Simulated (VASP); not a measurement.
# Sb: single point with r2SCAN

The system is Sb.

```
Sb
1.0
     2.17039    1.25308    3.86625
    -2.17039    1.25308    3.86625
     0.00000   -2.50615    3.86625
Sb
2
Direct
  0.23145 0.23145 0.23145
  0.76855 0.76855 0.76855
```

```json
{
 "Program": "VASP 6.6.1",
 "Task": "single point",
 "Functional": "r2SCAN",
 "Potentials or basis": "VASP PAW PBE potentials, release 64 (Sb)",
 "Cutoff": "550 eV",
 "k mesh": "12 × 12 × 12",
 "Occupations": "gaussian, width 0.1 eV",
 "Spin": "no spin polarisation",
 "Dipole correction": "no",
 "Further INCAR settings": "ALGO = Normal; EDIFF = 1e-06; NBANDS = 12"
}
```

```
Pressure               : 0.1 GPa
Largest force          : 0.054 eV/Å
Band gap on the k mesh : zero (bands 5 and 6 overlap by 0.15 eV)
```

Forces on the atoms (eV/Å):
```
Sb   0.000  0.000  0.054
Sb   0.000  0.000 -0.054
```

Levels at points of the mesh, in eV from the Fermi level:
```
           k point  band 1  band 2  band 3  band 4  band 5  band 6  band 7  band 8  band 9  band 10
(0.00, 0.00, 0.00)  -13.11   -5.09   -2.28   -1.96   -1.96    1.87    2.60    2.60    5.53     5.53
(0.50, 0.00, 0.00)  -10.76   -9.89   -2.26   -2.17   -0.37   -0.15    0.30    0.70    7.81     8.20
(0.50, 0.50, 0.00)  -10.76   -8.41   -5.43   -3.86   -3.78    1.68    4.87    5.73    6.85     8.90
(0.50, 0.50, 0.50)  -11.75   -9.10   -1.51   -1.51   -0.44    0.25    0.25    1.32    7.18     8.79
```

It took 21 min on 1 thread of Oxide Virtual Turin-like Processor, on a shared host, peak memory 0.27 GiB.

Caveat: the PAW data sets were made with another functional, which shifts forces and pressure a little; spin-orbit coupling is left out, which moves the levels of the heavy elements.
